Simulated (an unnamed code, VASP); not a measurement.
Two plane-wave programs on H

```
CELL_PARAMETERS angstrom
5.56560 0.00000 0.00000
-2.78280 4.81995 0.00000
0.00000 0.00000 4.06660
ATOMIC_POSITIONS crystal
H 0.33333 0.66667 0.25000
H 0.66667 0.33333 0.75000
```

Alike in both runs: task single point; functional PBE; k mesh 6 × 6 × 6; occupations gaussian, width 0.05 eV; collinear spin.

|  | VASP | unnamed code |
| --- | --- | --- |
| version | VASP 6.6.1 | unnamed code |
| potentials or method | VASP PAW PBE potentials, release 64 (H) | scalar-relativistic, plane waves, PAW |
| plane-wave cutoff (eV) | 520 | 520 |
| valence electrons in the cell | 2 | 2 |

|  | VASP | unnamed code | unnamed code less VASP |
| --- | --- | --- | --- |
| gap on the k mesh at the Fermi level (eV) | 6.73 | 6.73 | +0.001 |
| least direct gap on the mesh (eV) | 7.21 | 7.21 | +0.001 |
| pressure (GPa) | 0.0 | 0.1 | +0.03 |
| net moment per atom (μB) | 1.00 | 1.00 | 0.000 |
| size of the moment on the site where the two differ most (μB) | 0.38 | 0.95 | +0.570 |

Site moments also hang on the region over which each program counts them. The unnamed code's warnings: nearly empty spin channel levels not settled, published levels not confirmed.

Run times:

- unnamed code: 17 s of wall time on 1 thread of an Arm Neoverse V1, started by `dft run input.yaml --threads 1 --pin off --max-ram 2048MiB --backend cpu --events-out ev --progress --plain --runs-dir out`.

Each run was timed once on a shared host, so it is rough. A time includes anything else that the run computed. The unnamed code was a development build.
